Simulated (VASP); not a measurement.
# Sb (R-3m) in VASP: notebook

Runs on Sb. Level: PBEsol. Tasks: single point.

Program: VASP 6.6.1. These are calculated values, not measurements. Logs are shortened: lines on timing, memory, paths and dates and some standing lists are left out, and cuts for length are marked.

## 1. The cell of the first run

Symmetry: R-3m, No. 166, trigonal system. The conventional cell has a = 3.959 Å, b = 3.959 Å, c = 5.166 Å, α = 90.00°, β = 90.00°, γ = 120.00°. Within 3.8 Å of Sb (site symmetry -3m) lie 6 Sb at 2.86 Å.

## 2. Single point, PBEsol

The input, INCAR:

```
PREC = Accurate ; ENCUT = 520
EDIFF = 1E-6 ; ISMEAR = -1
SIGMA = 0.05 ; LREAL = False
LASPH = True ; NELM = 60
ALGO = Normal ; ISIF = 2
LWAVE = False ; LCHARG = False
GGA = PS ; NBANDS = 12
```

The input, KPOINTS:

```
regular mesh
0
Gamma
  8 8 8
```

The input, POSCAR:

```
Sb
1.0
    1.9796878402      1.1429733074      3.4437647043
   -1.9796878402      1.1429733074      3.4437647043
    0.0000000000     -2.2859466148      3.4437647043
Sb
2
Direct
    0.7499999581      0.7499999581      0.7499999581
    0.2500000419      0.2500000419      0.2500000419
```

Potentials or basis: VASP PAW PBE potentials, release 64 (Sb).

On the command line:

```bash
> cat potpaw_PBE.64/Sb/POTCAR > POTCAR
> mpirun -np 1 vasp_std > vasp.out
```

OUTCAR:

```text
PREC = Accurate
   ENCUT = 520
   EDIFF = 1E-6
   ISMEAR = -1
   LREAL = False
   LASPH = True
   NELM = 60
   ISIF = 2
   GGA = PS

 ion  position               nearest neighbor table
   1  0.750  0.750  0.750-   2 2.86   2 2.86   2 2.86   2 2.86   2 2.86   2 2.86
   2  0.250  0.250  0.250-   1 2.86   1 2.86   1 2.86   1 2.86   1 2.86   1 2.86

  LATTYP: Found a trigonal (rhomboedric) cell.
 ALAT       =     4.1334086738
 COS(alpha) =     0.5412176161

  Lattice vectors:

 A1 = (   1.9796878402,   1.1429733074,   3.4437647043)
 A2 = (  -1.9796878402,   1.1429733074,   3.4437647043)
 A3 = (   0.0000000000,  -2.2859466148,   3.4437647043)

Analysis of symmetry for initial positions (statically):
=====================================================================
 Subroutine PRICEL returns following result:

  LATTYP: Found a trigonal (rhomboedric) cell.
 ALAT       =     2.8618923423
 COS(alpha) =     0.0429891942

  Lattice vectors:

 A1 = (   0.0000000000,  -2.2859466148,  -1.7218814864)
 A2 = (  -1.9796878402,   1.1429733074,  -1.7218814864)
 A3 = (   1.9796878402,   1.1429733074,  -1.7218832179)

   2 primitive cells build up your supercell.

 Routine SETGRP: Setting up the symmetry group for a
 trigonal (rhombohedral) supercell.

 Subroutine GETGRP returns: Found 12 space group operations
 (whereof 12 operations were pure point group operations)
 out of a pool of 12 trial point group operations.

The static configuration has the point symmetry D_3d.

Analysis of symmetry for dynamics (positions and initial velocities):
=====================================================================
 Subroutine PRICEL returns following result:

  LATTYP: Found a trigonal (rhomboedric) cell.
 ALAT       =     2.8618923423
 COS(alpha) =     0.0429891942

  Lattice vectors:

 A1 = (   0.0000000000,  -2.2859466148,  -1.7218814864)
 A2 = (  -1.9796878402,   1.1429733074,  -1.7218814864)
 A3 = (   1.9796878402,   1.1429733074,  -1.7218832179)

   2 primitive cells build up your supercell.

 Routine SETGRP: Setting up the symmetry group for a
 trigonal (rhombohedral) supercell.

 Subroutine GETGRP returns: Found 12 space group operations
 (whereof 12 operations were pure point group operations)
 out of a pool of 12 trial point group operations.

The dynamic configuration has the point symmetry D_3d.

 Subroutine INISYM returns: Found 12 space group operations
 (whereof 12 operations are pure point group operations),
 and found     2 'primitive' translations

----------------------------------------------------------------------------------------

                                     Primitive cell

  volume of cell :      23.3769

  direct lattice vectors                    reciprocal lattice vectors
     0.000000000 -2.285946615 -1.721881486    -0.000000085 -0.291637072 -0.193586623
    -1.979687840  1.142973307 -1.721881486    -0.252565156  0.145818463 -0.193586623
     1.979687840  1.142973307 -1.721883218     0.252564986  0.145818463 -0.193586623

  length of vectors
     2.861892342  2.861892342  2.861893384     0.350039944  0.350039944  0.350039822

  position of ions in fractional coordinates (direct lattice)
     0.499999832  0.499999832  0.499999832

  ion indices of the primitive-cell ions
   primitive index   ion index
                 1           1

----------------------------------------------------------------------------------------

 KPOINTS: regular mesh

Automatic generation of k-mesh.
 Grid dimensions read from file:
 generate k-points for:    8    8    8

 Generating k-lattice:

  Cartesian coordinates                     Fractional coordinates (reciprocal lattice)
     0.031570634  0.018227314  0.012099162     0.125000000 -0.000000000 -0.000000000
    -0.031570634  0.018227314  0.012099162    -0.000000000  0.125000000 -0.000000000
     0.000000000 -0.036454628  0.012099162    -0.000000000 -0.000000000  0.125000000

  Length of vectors
     0.038410020  0.038410020  0.038410020

  Shift w.r.t. Gamma in fractional coordinates (k-lattice)
     0.000000000  0.000000000  0.000000000

 Subroutine IBZKPT returns following result:
 ===========================================

 Found     65 irreducible k-points:

 Following reciprocal coordinates:
            Coordinates               Weight
  0.000000  0.000000  0.000000      1.000000
  0.125000  0.000000  0.000000      6.000000
  0.250000  0.000000  0.000000      6.000000
  0.375000  0.000000  0.000000      6.000000
  0.500000  0.000000  0.000000      3.000000
  0.125000  0.125000  0.000000      6.000000
[... 16 lines left out ...]
  0.250000  0.125000  0.125000      6.000000
  0.375000  0.125000  0.125000      6.000000
 [... further k-points ...]
   k-points           NKPTS =     65   k-points in BZ     NKDIM =     65   number of bands    NBANDS=     12
   number of dos      NEDOS =    301   number of ions     NIONS =      2
   total plane-waves  NPLWV =  32768
   dimension x,y,z NGX =    32 NGY =   32 NGZ =   32
   dimension x,y,z NGXF=    64 NGYF=   64 NGZF=   64
   ions per type =               2
   NGX,Y,Z   is equivalent  to a cutoff of  12.87, 12.87, 12.87 a.u.
   NGXF,Y,Z  is equivalent  to a cutoff of  25.74, 25.74, 25.74 a.u.
 SYSTEM =  unknown system
   PREC   = accura    normal or accurate (medium, high low for compatibility)
   ISTART =      0    job   : 0-new  1-cont  2-samecut
   ICHARG =      2    charge: 1-file 2-atom 10-const
   ISPIN  =      1    spin polarized calculation?
   LNONCOLLINEAR =      F non collinear calculations
   LSORBIT =      F    spin-orbit coupling
   LASPH  =      T    aspherical Exc in radial PAW
   ENCUT  =  520.0 eV  38.22 Ry    6.18 a.u.   7.69  7.69  7.69*2*pi/ulx,y,z
   NELM   =     60;   NELMIN=  2; NELMDL= -5     # of ELM steps
   EDIFF  = 0.1E-05   stopping-criterion for ELM
   LREAL  =      F    real-space projection
   EDIFFG = 0.1E-04   stopping-criterion for IOM
   NSW    =      0    number of steps for IOM
   IBRION =     -1    ionic relax: 0-MD 1-quasi-New 2-CG
   NFREE  =      0    steps in history (QN), initial steepest desc. (CG)
   ISIF   =      2    stress and relaxation
   ISYM   =      2    0-nonsym 1-usesym 2-fastsym
   POTIM  = 0.5000    time-step for ionic-motion
   TEBEG  =    0.0;   TEEND  =   0.0 temperature during run
   PSTRESS=    0.0 pullay stress
   NELECT =      10.0000    total number of electrons
   NUPDOWN=      -1.0000    fix difference up-down
   EMIN   =  10.00;   EMAX   =-10.00  energy-range for DOS
   EFERMI =   0.00;   METHOD = LEGACY
   ISMEAR =    -1;   SIGMA  =   0.05  broadening in eV -4-tet -1-fermi 0-gaus
   EFERMI_NEDOS =   21; number of points for ismear=-14 and -15
   IALGO  =     38    algorithm
   IMIX   =      4    mixing-type and parameters
     AMIX     =   0.40;   BMIX     =  1.00
     AMIX_MAG =   1.60;   BMIX_MAG =  1.00
  volume/ion in A,a.u.               =      23.38       157.76
  Fermi-wavevector in a.u.,A,eV,Ry     =   0.979044  1.850125 13.041560  0.958528
  Thomas-Fermi vector in A             =   2.109867
   LORBIT       =      0    0 simple, 1 ext, 2 COOP (PROOUT), +10 PAW based schemes
   GGA     = PS    functional components
   LHFCALC =     F    Hartree Fock is set to
   AEXX    =    0.0000 exact exchange contribution
   IVDW    =     0    specifies the selected vdW correction
   LEPSILON=     F    determine dielectric tensor
   LRPA    =     F    only Hartree local field effects (RPA)
 non-spin polarized calculation
  energy-cutoff  :      520.00
  volume of cell :       46.75
 maximum number of plane-waves:      1288
   NGX = 15   NGY = 15   NGZ = 15

 number of electron      10.0000000 magnetization

 Free energy of the ion-electron system (eV)
  ---------------------------------------------------
  ext. energy  EPLUGINS =         0.00000000
  ---------------------------------------------------
  free energy    TOTEN  =        -8.48916128 eV

  energy without entropy =       -8.48293387  energy(sigma->0) =       -8.48604758

 E-fermi :  10.4515     XC(G=0): -10.8184

 val. band max:       10.3949974564   @ k =  -0.2500   0.1250  -0.0000
 cond. band min:      10.5059460346   @ k =   0.3750   0.0000   0.0000
 fundamental gap:      0.1109485781
 Fermi energy:        10.4515091803

 k-point     1 :       0.0000    0.0000    0.0000
  band No.  band energies     occupation
      1      -4.1327      2.00000
      2       7.4969      2.00000
      3       7.6518      2.00000
      4       8.6365      2.00000
      5       8.6365      2.00000
      6      14.2346      0.00000
      7      14.2346      0.00000
      8      14.3752      0.00000
      9      14.4982      0.00000
     10      15.2138      0.00000
     11      15.2138      0.00000
     12      16.5643      0.00000

 k-point     2 :       0.1250    0.0000    0.0000
  band No.  band energies     occupation
      1      -3.9107      2.00000
      2       5.7391      2.00000
      3       7.8248      2.00000
      4       8.6305      2.00000
      5       9.6342      2.00000
      6      13.2843      0.00000
      7      13.3231      0.00000
      8      13.6877      0.00000
      9      14.7497      0.00000
     10      14.8960      0.00000
     11      15.6423      0.00000
     12      18.3083      0.00000

 k-point     3 :       0.2500    0.0000    0.0000
  band No.  band energies     occupation
      1      -3.2464      2.00000
      2       3.4446      2.00000
      3       7.9931      2.00000
      4       8.6924      2.00000
      5      10.2627      1.95517
      6      11.6810      0.00000
      7      11.7922      0.00000
      8      12.5329      0.00000
      9      15.2735      0.00000
     10      16.3375      0.00000
     11      16.8398      0.00000
     12      21.2455      0.00000
[... 286 lines left out ...]
 k-point    23 :       0.2500    0.1250    0.1250
  band No.  band energies     occupation
      1      -3.5775      2.00000
      2       4.1969      2.00000
      3       7.1424      2.00000
      4       9.3522      2.00000
      5      10.9492      0.00010
      6      11.6305      0.00000
      7      12.2517      0.00000
      8      14.5782      0.00000
      9      14.8781      0.00000
     10      15.6535      0.00000
     11      16.5813      0.00000
     12      18.6587      0.00000

 k-point    24 :       0.3750    0.1250    0.1250
  band No.  band energies     occupation
      1      -2.7832      2.00000
      2       2.6122      2.00000
      3       6.2388      2.00000
      4       9.9747      1.99986
      5      10.0543      1.99929
      6      10.8717      0.00045
      7      11.6450      0.00000
      8      14.2014      0.00000
      9      15.8304      0.00000
     10      16.6231      0.00000
     11      18.0578      0.00000
     12      20.5622      0.00000

 [... further k-points ...]
[... 5 lines left out ...]
  --------------------------------------------------------------------------------------
  -------------------------------------------------------------------------------------
  Total        5.9985100      5.9985100      6.0220656      0.0000000      0.0000000      0.0000000
  in kB      205.5589751    205.5589751    206.3661879      0.0000000      0.0000000      0.0000000
  external PRESSURE =     205.8280460 kB  Pullay stress =       0.0000000 kB

 VOLUME and BASIS-vectors are now :
 -----------------------------------------------------------------------------
  energy-cutoff  :      520.00
  volume of cell :       46.75
      direct lattice vectors                 reciprocal lattice vectors
     1.979687840  1.142973307  3.443764704     0.252565071  0.145818512  0.096793295
    -1.979687840  1.142973307  3.443764704    -0.252565071  0.145818512  0.096793295
     0.000000000 -2.285946615  3.443764704     0.000000000 -0.291637024  0.096793295

 POSITION                                       TOTAL-FORCE (eV/Angst)
 -----------------------------------------------------------------------------------
      0.00000      0.00000      7.74847         0.000000     -0.000000      0.000000
      0.00000      0.00000      2.58282         0.000000      0.000000     -0.000000
 -----------------------------------------------------------------------------------
    total drift:                               -0.000000     -0.000000      0.000000

  FREE ENERGIE OF THE ION-ELECTRON SYSTEM (eV)
  ---------------------------------------------------
  free  energy   TOTEN  =        -8.4891612781 eV

  energy  without entropy=       -8.4829338737  energy(sigma->0) =       -8.48604758
```

Run time: 14 s. Hardware: 1 thread of AMD EPYC 9R45 (Zen 5), shared host; peak memory 0.16 GiB.

Results:

- Free energy: -8.4892 eV
- Pressure: 20.6 GPa
- Band gap on the k mesh: zero (bands 5 and 6 overlap by 1.39 eV)

Stress tensor (GPa, compression positive):
```
20.56  0.00  0.00
 0.00 20.56  0.00
 0.00  0.00 20.64
```

Caveat: the cell stands under pressure; the PAW data sets were made with another functional, which shifts forces and pressure a little; spin-orbit coupling is left out, which moves the levels of the heavy elements.

[end of part 1 of 2]

The gap in the log of VASP goes by the Fermi energy; the results here count the filled bands.